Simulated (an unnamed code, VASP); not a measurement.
MgSe in VASP and in the unnamed code

```
Mg Se
1.0
     0.00000    2.73627    2.73627
     2.73627    0.00000    2.73627
     2.73627    2.73627    0.00000
Mg Se
1 1
Direct
  0.00000 0.00000 0.00000
  0.50000 0.50000 0.50000
```

Alike in both runs: task single point; functional PBEsol; k mesh 6 × 6 × 6; no spin polarisation.

```csv
,VASP,unnamed code
version,VASP 6.6.1,unnamed code
potentials or method,"VASP PAW PBE potentials, release 64 (Mg, Se)","plane waves, PAW"
plane-wave cutoff (eV),600,420
occupations,"gaussian, width 0.01 eV",fixed
valence electrons in the cell,8,26
```

|  | VASP | unnamed code | unnamed code less VASP |
| --- | --- | --- | --- |
| gap on the k mesh at the Fermi level (eV) | 1.74 | 1.75 | +0.013 |

VASP's potentials were made for PBE, not for PBEsol. VASP's potentials hold 8 valence electrons a cell and the unnamed code's 26, so a difference there can come from the potentials and not from the codes. The unnamed code's warnings: optics band completion.

Time and hardware:

|  | VASP | unnamed code |
| --- | --- | --- |
| wall time | not given | 2.5 s |
| run on | 1 core | 4 threads |
| processor | Intel Xeon Platinum 8559C (Emerald Rapids) | Arm Neoverse V2 |
| launch command | `mpirun -np 1 vasp_std > vasp.out` | `dft run input.yaml --threads 4 --pin off --max-ram 3686MiB --backend cpu --events-out ev --progress --plain --runs-dir out` |

Each time is that of a single run on a shared host, so it is rough. A time includes anything else that the run computed. The unnamed code was a development build. These times show the scale of the cost.
